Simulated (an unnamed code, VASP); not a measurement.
Two plane-wave programs on CuO

POSCAR

```
CuO
1.0
    2.3446500000     -1.7134000000      0.0000000000
    2.3446500000      1.7134000000      0.0000000000
   -0.8605500000      0.0000000000      5.0594400000
Cu O
2 2
Direct
    0.0032000000      0.4968000000      0.0000000000
    0.4968000000      0.0032000000      0.5000000000
    0.5714000000      0.4056000000      0.2537000000
    0.4056000000      0.5714000000      0.7537000000
```

File INCAR.step1:

```
SYSTEM = CuO
PREC = Accurate ; ENCUT = 520
ISMEAR = 0 ; SIGMA = 0.1
LREAL = .FALSE. ; LASPH = .TRUE.
NELM = 150 ; ISPIN = 2
MAGMOM = 0.7 0.7 0.35 0.35 ; LMAXMIX = 4
NBANDS = 29 ; GGA = PE
ALGO = Normal ; EDIFF = 1E-4
LWAVE = .TRUE. ; LCHARG = .FALSE.
```

Contents of INCAR.step2:

```
SYSTEM = CuO
PREC = Accurate ; ENCUT = 520
EDIFF = 1E-6 ; ISMEAR = 0
SIGMA = 0.1 ; LREAL = .FALSE.
LASPH = .TRUE. ; NELM = 150
ALGO = Normal ; ISIF = 2
LWAVE = .FALSE. ; LCHARG = .TRUE.
ISPIN = 2 ; MAGMOM = 0.7 0.7 0.35 0.35
LORBIT = 11 ; LMAXMIX = 4
METAGGA = R2SCAN ; LMIXTAU = .TRUE.
LELF = .TRUE. ; LVHAR = .TRUE.
NBANDS = 29 ; ISTART = 1
```

Contents of KPOINTS:

```
regular mesh
0
G
  6 6 4
  0 0 0
```

Input for the unnamed code:

```yaml
crystal:
  lattice:
    - [2.34465, -1.7134, 0.0]
    - [2.34465, 1.7134, 0.0]
    - [-0.86055, 0.0, 5.05944]
  atoms:
    - { symbol: Cu, position: [0.0032, 0.4968, 0.0], spin: 0.7 }
    - { symbol: Cu, position: [0.4968, 0.0032, 0.5], spin: 0.7 }
    - { symbol: O, position: [0.5714, 0.4056, 0.2537], spin: 0.35 }
    - { symbol: O, position: [0.4056, 0.5714, 0.7537], spin: 0.35 }
basis:
  ecutwfc: 500
kpoints:
  mp_grid: { grid: [6, 6, 4] }
hamiltonian:
  xc: r2scan
scf:
  occupations: { method: gaussian, width: 0.1 }
output:
  forces: true
  stress: true
  eigenvalues: true
  populations: true
magnetization:
  spin_polarized: true
```

Alike in both runs: task single point; functional r2SCAN; k mesh 6 × 6 × 4; occupations gaussian, width 0.1 eV; collinear spin.

|  | VASP | unnamed code |
| --- | --- | --- |
| version | VASP 6.6.1 | unnamed code |
| potentials or method | VASP PAW PBE potentials, release 64 (Cu, O) | scalar-relativistic, plane waves, PAW |
| plane-wave cutoff (eV) | 520 | 500 |
| valence electrons in the cell | 34 | 50 |

The unnamed code gave:

| Item | Value |
| --- | --- |
| gap on the k mesh at the Fermi level (eV) | none |
| pressure (GPa) | 0.1 |
| traceless stress, the component that is largest in VASP (GPa) | 0.24 |
| rms of the force components (eV/Å) | 0.457 |
| net moment per atom (μB) | 0.48 |
| size of the moment on the site where the two differ most (μB) | 0.64 |

Estimate VASP's values.

gap on the k mesh at the Fermi level (eV): none; pressure (GPa): -0.3; traceless stress, the component that is largest in VASP (GPa): -1.29; rms of the force components (eV/Å): 0.431; net moment per atom (μB): 0.00; size of the moment on the site where the two differ most (μB): 0.00.

The net moments are unlike, so the other rows may belong to different states. VASP's potentials were made for PBE, not for r2SCAN. Site moments also hang on the region over which each program counts them. Atom by atom the forces differ by 0.062 eV/Å (rms over components). A gap of «none» marks a metal or a gap that the smearing closes. VASP's potentials hold 34 valence electrons a cell and the unnamed code's 50, so a difference there can come from the potentials and not from the codes. The unnamed code's warnings: stability check not made.

The k mesh is coarse, so the values compare programs but aren't converged.

Cost of the runs:

|  | unnamed code | VASP |
| --- | --- | --- |
| wall time | 96 s | not given |
| run on | 1 thread | 1 core |
| processor | Intel Xeon at 2.5 GHz (Skylake/Cascade Lake) | Intel Xeon 6975P-C (Granite Rapids) |
| launch command | `dft run input.yaml --threads 1 --pin off --max-ram 2560MiB --backend cpu --events-out ev --progress --plain --runs-dir out` | `mpirun -np 1 vasp_std > vasp.out` |

Each run was timed once on a host shared with other jobs, which can slow it. A time includes anything else that the run computed. The unnamed code was a development build. These times show the scale of the cost.
